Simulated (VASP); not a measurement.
Wanted: the native input for a VASP 6.6.1 run.

```yaml
Task: single point
Functional: PBE
Potentials_or_basis: VASP PAW PBE potentials, release 64 (Ti_sv, B)
Cutoff: 500 eV
k_mesh: 15 × 15 × 12
Occupations: methfessel-paxton, width 0.1 eV
Spin: no spin polarisation
Dipole_correction: no
Further_INCAR_settings: ALGO = Normal; EDIFF = 1e-06; NBANDS = 16
```

The structure of TiB2 lies in POSCAR:

```
TiB2
1.0
    3.0317523835      0.0000000289      0.0000000000
   -1.5158762168      2.6255745676      0.0000000000
    0.0000000000      0.0000000000      3.2241800683
Ti B
1 2
Direct
    0.0000000000      0.0000000000      0.0000000000
    0.3333333333      0.6666666667      0.5000000000
    0.6666666667      0.3333333333      0.5000000000
```

One way to write it, as run:

INCAR

```
  PREC = Accurate
  ENCUT = 500
  EDIFF = 1E-6
  ISMEAR = 1
  SIGMA = 0.1
  LREAL = F
  LASPH = T
  NELM = 120
  ALGO = Normal
  ISIF = 2
  LWAVE = F
  LCHARG = F
  GGA = PE
  NBANDS = 16
  GGA_COMPAT = F
```

KPOINTS

```
regular mesh
0
Gamma
  15 15 12
```

Potentials or basis: VASP PAW PBE potentials, release 64 (Ti_sv, B).

The run is started by

```console
$ cat potpaw_PBE.64/Ti_sv/POTCAR potpaw_PBE.64/B/POTCAR > POTCAR
$ mpirun -np 1 vasp_std > vasp.out
```

It gave:

The pressure is 0.3 GPa and the band gap on the k mesh is zero (bands 9 and 10 overlap by 0.59 eV).

Wall time 54 s on 1 thread of Intel(R) Xeon(R) Processor (Emerald Rapids) (shared host), peak memory 0.19 GiB.
